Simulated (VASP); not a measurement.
# Si6Ni8B (a cell with a defect) in VASP: single point with PBE

Aim: the single point of Si6Ni8B (a cell with a defect) with PBE.

All numbers are computed with VASP 6.6.1; they aren't measurements. Logs are shortened: lines on timing, memory, paths and dates and some standing lists are left out, and cuts for length are marked.

### 1 The cell of the first run

The cell holds a defect, 15 atoms: a = 6.549 Å, b = 7.599 Å, c = 6.160 Å, α = 55.66°, β = 73.38°, γ = 50.96°.

### 2 Single point, PBE

Input file INCAR:

```
PREC = Accurate
ENCUT = 520
EDIFF = 1E-6
ISMEAR = 1
SIGMA = 0.1
LREAL = False
LASPH = True
NELM = 120
ALGO = Normal
ISIF = 2
LWAVE = False
LCHARG = False
GGA = PE
NBANDS = 66
GGA_COMPAT = False
```

Input file KPOINTS:

```
Automatic mesh
0
Gamma
  4 4 4
```

Input file POSCAR:

```
Si6Ni8B
1.0
    0.0000000000      3.3970617400      5.5985038600
    5.1384089400      0.0000000000      5.5985038600
    5.1384089400      3.3970617400      0.0000000000
Si B Ni
6 1 8
Direct
    0.3086355336      0.2787315304      0.4617614634
    0.7522964136      0.8384348750      1.0044863274
    0.2351534873      0.1785839198      0.0004386579
    0.7014988991      0.7084865553      0.5325542936
    0.6692151149      0.2419403029      0.0817167140
    0.3309293426      0.7672123781      0.9253502013
    0.2107868099      0.7091452679      0.5655868010
    0.1915560957      0.5218981367     -0.0159600628
    0.8045889641      0.9503906872      0.5520326380
    0.2077802389      0.0288221813      0.4669349876
    0.7919390903      0.5112497387      0.9874215920
    0.0506686752      0.7515122246      0.2639083904
    0.4959930498      0.3054431900      0.7068017760
    0.4704377288      0.7230303242      0.2856990111
    0.9674936831      0.2344719646      0.7581056882
```

Potentials or basis: VASP PAW PBE potentials, release 64 (Si, B, Ni).

The run is started by

```
> cat potpaw_PBE.64/Si/POTCAR potpaw_PBE.64/B/POTCAR potpaw_PBE.64/Ni/POTCAR > POTCAR
> mpirun -np 1 vasp_std > vasp.out
```

OUTCAR:

```text
PREC = Accurate
   ENCUT = 520
   EDIFF = 1E-6
   ISMEAR = 1
   LREAL = False
   LASPH = True
   NELM = 120
   ISIF = 2
   GGA = PE

 ion  position               nearest neighbor table
   1  0.309  0.279  0.462-  10 2.35  13 2.35  12 2.42   8 2.46   9 2.52  15 2.52   5 2.81   3 2.92

   2  0.752  0.838  0.004-   8 2.34  14 2.38  13 2.39  11 2.39   9 2.40  12 2.40   3 2.66   4 2.80
                             5 3.05
   3  0.235  0.179  0.000-  15 2.31  14 2.33  13 2.34  11 2.34   8 2.38  10 2.42   2 2.66   1 2.92
                             6 3.06
   4  0.701  0.708  0.533-  14 2.35  11 2.35   9 2.39  15 2.40  12 2.50  10 2.50   2 2.80   6 2.90

   5  0.669  0.242  0.082-  15 2.36  11 2.37   9 2.42   8 2.43  13 2.53  12 2.56   6 2.74   1 2.81
                             2 3.05
   6  0.331  0.767  0.925-  11 2.34  10 2.35  12 2.35   8 2.37  14 2.41  15 2.44   5 2.74   4 2.90
                             3 3.06
   7  0.211  0.709  0.566-  14 2.05   9 2.06  13 2.09  10 2.13   8 2.14  12 2.16
   8  0.192  0.522  0.984-   7 2.14   2 2.34   6 2.37   3 2.38   5 2.43   1 2.46  13 2.59  11 2.66
                            12 2.71   9 2.79
   9  0.805  0.950  0.552-   7 2.06   4 2.39   2 2.40   5 2.42   1 2.52  12 2.52  13 2.68   8 2.79
                            10 2.91  11 2.91
  10  0.208  0.029  0.467-   7 2.13   6 2.35   1 2.35   3 2.42   4 2.50  14 2.53  15 2.57   9 2.91
                            11 3.06
  11  0.792  0.511  0.987-   6 2.34   3 2.34   4 2.35   5 2.37   2 2.39   8 2.66  15 2.67  14 2.69
                             9 2.91  10 3.06
  12  0.051  0.752  0.264-   7 2.16   6 2.35   2 2.40   1 2.42   4 2.50   9 2.52   5 2.56  14 2.66
                             8 2.71  15 3.00  13 3.02
  13  0.496  0.305  0.707-   7 2.09   3 2.34   1 2.35   2 2.39   5 2.53   8 2.59  14 2.67   9 2.68
                            15 2.86  12 3.02
  14  0.470  0.723  0.286-   7 2.05   3 2.33   4 2.35   2 2.38   6 2.41  10 2.53  12 2.66  13 2.67
                            11 2.69
  15  0.967  0.234  0.758-   3 2.31   5 2.36   4 2.40   6 2.44   1 2.52  10 2.57  11 2.67  13 2.86
                            12 3.00

  LATTYP: Found a face centered orthorhombic cell.
 ALAT       =     6.7941234800
 B/A-ratio  =     1.5126039305
 C/A-ratio  =     1.6480430114

  Lattice vectors:

 A1 = (   5.1384089400,   0.0000000000,  -5.5985038600)
 A2 = (   0.0000000000,   3.3970617400,  -5.5985038600)
 A3 = (   5.1384089400,   3.3970617400,   0.0000000000)

Analysis of symmetry for initial positions (statically):
=====================================================================
 Subroutine PRICEL returns:
 Original cell was already a primitive cell.

 Routine SETGRP: Setting up the symmetry group for a
[... 167 lines left out ...]
  volume/ion in A,a.u.               =      13.03        87.93
  Fermi-wavevector in a.u.,A,eV,Ry     =   1.339239  2.530795 24.402877  1.793561
  Thomas-Fermi vector in A             =   2.467646
   LORBIT       =      0    0 simple, 1 ext, 2 COOP (PROOUT), +10 PAW based schemes
   GGA     = PE    functional components
   LHFCALC =     F    Hartree Fock is set to
   AEXX    =    0.0000 exact exchange contribution
   IVDW    =     0    specifies the selected vdW correction
   LEPSILON=     F    determine dielectric tensor
   LRPA    =     F    only Hartree local field effects (RPA)
 non-spin polarized calculation
 Methfessel and Paxton  Order N= 1 SIGMA  =   0.10
  energy-cutoff  :      520.00
  volume of cell :      195.45
 maximum number of plane-waves:      5282
 NGX is ok and might be reduce to    50
   NGX = 25   NGY = 29   NGZ = 23

 number of electron     107.0000003 magnetization

 Free energy of the ion-electron system (eV)
  ---------------------------------------------------
  ext. energy  EPLUGINS =         0.00000000
  ---------------------------------------------------
  free energy    TOTEN  =       -87.53881982 eV

  energy without entropy =      -87.53933021  energy(sigma->0) =      -87.53898995

 E-fermi :   8.3976     XC(G=0): -11.7091

 val. band max:        8.3970973816   @ k =   0.5000   0.5000  -0.2500
 cond. band min:       8.4035376418   @ k =  -0.2500   0.5000   0.2500
 fundamental gap:      0.0064402602
 Fermi energy:         8.3976155954

 k-point     1 :       0.0000    0.0000    0.0000
  band No.  band energies     occupation
      1      -3.4961      2.00000
      2      -0.1130      2.00000
      3       0.4200      2.00000
      4       0.5035      2.00000
      5       0.7198      2.00000
      6       0.9250      2.00000
[... 1621 lines left out ...]
     64      12.0119      0.00000
     65      12.2230      0.00000

 [... further k-points ...]

 [bands above 65 left out]

------------------------ aborting loop because EDIFF is reached ----------------------------------------

  FORCE on cell =-STRESS in cart. coord.  units (eV):
  Direction    XX          YY          ZZ          XY          YZ          ZX
  --------------------------------------------------------------------------------------
  -------------------------------------------------------------------------------------
  Total      -11.6416731    -16.8422644    -11.3767060     -0.2976345      0.4573438     -0.1459834
  in kB      -95.4315326   -138.0628963    -93.2594902     -2.4398308      3.7490333     -1.1966858
  external PRESSURE =    -108.9179730 kB  Pullay stress =       0.0000000 kB

 VOLUME and BASIS-vectors are now :
 -----------------------------------------------------------------------------
  energy-cutoff  :      520.00
  volume of cell :      195.45
      direct lattice vectors                 reciprocal lattice vectors
     0.000000000  3.397061740  5.598503860    -0.097306385  0.147186021  0.089309575
     5.138408940  0.000000000  5.598503860     0.097306385 -0.147186021  0.089309575
     5.138408940  3.397061740  0.000000000     0.097306385  0.147186021 -0.089309575

 POSITION                                       TOTAL-FORCE (eV/Angst)
 -----------------------------------------------------------------------------------
      3.80496      2.61709      3.28838        -0.003575      0.003771      0.013512
      4.33127      2.57084      8.90572         0.001490     -0.004181      0.001230
      0.91989      0.80032      2.31631        -0.001614      0.008885      0.006821
      6.37698      4.19215      7.89381        -0.000532     -0.011097      0.000895
      1.66308      2.55096      5.10111         0.006618     -0.005680     -0.017039
      8.69708      4.26766      6.14795         0.001016      0.007090      0.002883
      6.55009      2.63739      5.15024        -0.006207      0.002845     -0.008325
      7.73813      3.99357      3.99428         0.001044     -0.002230      0.002224
      7.72007      4.60853      9.82526         0.002901     -0.004124     -0.004714
      2.54740      2.29205      1.32462        -0.017424     -0.006525      0.000635
      7.70079      6.04460      7.29591        -0.003089      0.002770      0.003963
      5.21765      1.06864      4.49101         0.021315      0.005870      0.002509
      5.20133      4.08597      4.48684         0.008298     -0.001093      0.012595
      5.18326      2.56864      6.68164        -0.002758      0.003008     -0.015311
      5.10027      5.86197      6.72921        -0.007484      0.000691     -0.001876
 -----------------------------------------------------------------------------------
    total drift:                                0.000043      0.000002      0.000223

  FREE ENERGIE OF THE ION-ELECTRON SYSTEM (eV)
  ---------------------------------------------------
  free  energy   TOTEN  =       -87.5388198233 eV

  energy  without entropy=      -87.5393302051  energy(sigma->0) =      -87.53898995
```

OSZICAR:

```text
N       E                     dE             d eps       ncg     rms          rms(c)
DAV:   1     0.788680332661E+03    0.78868E+03   -0.45231E+04  4752   0.188E+03
[... 13 lines left out ...]
DAV:  15    -0.875390501951E+02   -0.25653E-03   -0.41575E-03  7046   0.671E-01    0.181E-01
DAV:  16    -0.875389900633E+02    0.60132E-04   -0.96669E-04  5484   0.561E-01    0.131E-01
DAV:  17    -0.875388404939E+02    0.14957E-03   -0.34021E-04  7228   0.281E-01    0.589E-02
DAV:  18    -0.875388314143E+02    0.90796E-05   -0.19452E-04  6542   0.211E-01    0.444E-02
DAV:  19    -0.875388195948E+02    0.11819E-04   -0.89124E-05  5996   0.162E-01    0.902E-03
DAV:  20    -0.875388199155E+02   -0.32068E-06   -0.12447E-05  5296   0.361E-02    0.655E-03
DAV:  21    -0.875388198233E+02    0.92241E-07   -0.18102E-06  2576   0.268E-02
   1 F= -.87538820E+02 E0= -.87538990E+02  d E =0.510382E-03
```

stdout:

```text
POSCAR found type information on POSCAR SiB Ni
 POSCAR found :  3 types and      15 ions
 scaLAPACK will be used
 LDA part: xc-table for (Slater+PW92), standard interpolation
 POSCAR, INCAR and KPOINTS ok, starting setup
 FFT: planning ... GRIDC
 FFT: planning ... GRID_SOFT
 FFT: planning ... GRID
 WAVECAR not read
 entering main loop
```

Wall time 15 min (1 thread of Oxide Virtual Turin-like, shared host); peak memory 0.54 GiB.

What came out:

```yaml
Free_energy: -87.5388 eV
Pressure: -10.9 GPa
Largest_force: 0.022 eV/Å
Band_gap_on_the_k_mesh: zero (an odd number of electrons rules out a gap without spin polarisation)
```

Forces in eV/Å, atoms in the order of the input:
```
Si  -0.004  0.004  0.014
Si   0.001 -0.004  0.001
Si  -0.002  0.009  0.007
Si  -0.001 -0.011  0.001
Si   0.007 -0.006 -0.017
Si   0.001  0.007  0.003
B   -0.006  0.003 -0.008
Ni   0.001 -0.002  0.002
Ni   0.003 -0.004 -0.005
Ni  -0.017 -0.007  0.001
Ni  -0.003  0.003  0.004
Ni   0.021  0.006  0.003
Ni   0.008 -0.001  0.013
Ni  -0.003  0.003 -0.015
Ni  -0.007  0.001 -0.002
```

Caveat: an odd number of electrons without spin polarisation forces a metal; a magnetic or distorted state may lie lower. Spin polarisation is off, so any magnetic state and its effect on volume and gap are missing.
